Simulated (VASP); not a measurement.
A run of VASP 6.6.1 is set up as follows.

Contents of INCAR:

```
SYSTEM = SiPb
PREC     = Accurate       ! precision mode
ENCUT    = 500            ! plane-wave cutoff, eV
EDIFF    = 1E-6           ! SCF threshold, eV
ISMEAR   = -1             ! smearing method
SIGMA    = 0.03           ! smearing width, eV
LREAL    = .False.        ! projectors in reciprocal space
LASPH    = .True.         ! aspherical terms in the spheres
NELM     = 120            ! most SCF steps
ALGO     = Normal         ! electronic algorithm
ISIF     = 2              ! what is computed and relaxed
LWAVE    = .False.        ! write WAVECAR
LCHARG   = .True.         ! write CHGCAR
GGA      = PE             ! functional
LELF     = .True.         ! ELF
LVHAR    = .True.       
NBANDS   = 16             ! bands
GGA_COMPAT= .False.
```

Contents of KPOINTS:

```
regular mesh
0
Gamma
  9 9 9
  0 0 0
```

Contents of POSCAR:

```
SiPb
1.0
    0.0000000000      3.1924403318      3.0498634143
    3.1924403318      0.0000000000      3.0498634143
    3.1924403318      3.1924403318      0.0000000000
Pb Si
1 1
Direct
    0.0000000000      0.0000000000      0.0000000000
    0.2500000000      0.2500000000      0.2500000000
```

Potentials or basis: VASP PAW PBE potentials, release 64 (Pb_d, Si).

Launch:

```bash
$ cat potpaw_PBE.64/Pb_d/POTCAR potpaw_PBE.64/Si/POTCAR > POTCAR
$ mpirun -np 1 vasp_std > vasp.out
```

(1) Estimate the pressure.

(2) Predict the band gap on the k mesh.

Answers

(1) -0.1 GPa.

(2) zero (bands 9 and 10 overlap by 0.35 eV).

Caveat: spin-orbit coupling is left out, which moves the levels of the heavy elements.

The PBE single point behind this (2 atoms in its input) needed 44 s (wall time) on one MPI rank of Intel Xeon 8481C. The host was shared with other jobs.
